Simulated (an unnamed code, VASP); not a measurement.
## Two plane-wave programs on GaAs

The input INCAR:

```
PREC = Accurate
ENCUT = 500
EDIFF = 1E-6
ISMEAR = 1
SIGMA = 0.0656
LREAL = F
LASPH = T
NELM = 120
ALGO = Normal
ISIF = 2
LWAVE = F
LCHARG = F
GGA = PE
NBANDS = 16
GGA_COMPAT = F
```

The input KPOINTS:

```
Automatic mesh
0
Gamma
  5 5 5
```

Contents of POSCAR:

```
GaAs
1.0
    0.0000000000      2.8974490000      2.8974490000
    2.8974490000      0.0000000000      2.8974490000
    2.8974490000      2.8974490000      0.0000000000
Ga As
1 1
Direct
    0.0000000000      0.0000000000      0.0000000000
    0.2500000000      0.2500000000      0.2500000000
```

Input for the unnamed code:

```yaml
crystal:
  lattice:
    - [0.0, 2.897449, 2.897449]
    - [2.897449, 0.0, 2.897449]
    - [2.897449, 2.897449, 0.0]
  atoms:
    - { symbol: Ga, position: [0.0, 0.0, 0.0] }
    - { symbol: As, position: [0.25, 0.25, 0.25] }
  symmetry: { tolerance: 0.0003 }
kpoints:
  mp_grid: { grid: [5, 5, 5], shift: [0, 0, 0] }
magnetization:
  spin_polarized: false
scf:
  occupations: { method: cold, width: 0.0656 }
hamiltonian:
  pseudopotentials: { kind: paw }
  xc: pbe
basis:
  ecutwfc: 420
output:
  forces: true
  stress: true
  eigenvalues: true
  write_density: true
  write_potential: true
  elf: true
  volumetric_format: npy
```

Alike in both runs: task single point; functional PBE; k mesh 5 × 5 × 5; no spin polarisation.

|  | VASP | unnamed code |
| --- | --- | --- |
| version | VASP 6.6.1 | unnamed code |
| potentials or method | VASP PAW PBE potentials, release 64 (Ga_d, As), cutoff 500 eV | PAW plane waves |
| occupations | methfessel-paxton of order 1, width 0.0656 eV | cold, width 0.0656 eV |
| valence electrons in the cell | 18 | 28 |

```csv
,VASP,unnamed code,unnamed code less VASP
gap on the k mesh at the Fermi level (eV),none,none,-
pressure (GPa),-1.0,-1.2,-0.12
```

A gap of «none» marks a metal or a gap that the smearing closes. VASP's potentials hold 18 valence electrons a cell and the unnamed code's 28, so a difference there can come from the potentials and not from the codes.

The k mesh is coarse, so the values compare programs but aren't converged.

Run times:

|  | unnamed code | VASP |
| --- | --- | --- |
| wall time | 1.4 s | not given |
| run on | 1 thread | 1 core |
| processor | Arm Neoverse V2 | Intel Xeon Platinum 8375C (Ice Lake) |
| launch command | `dft run input.yaml --threads 1 --pin off --max-ram 2560MiB --backend cpu --events-out ev --progress --plain --runs-dir out` | `mpirun -np 1 vasp_std > vasp.out` |

Each run was timed once on a host shared with other jobs, which can slow it. A run may also have computed things that aren't shown. The unnamed code was a development build. These times show the scale of the cost.
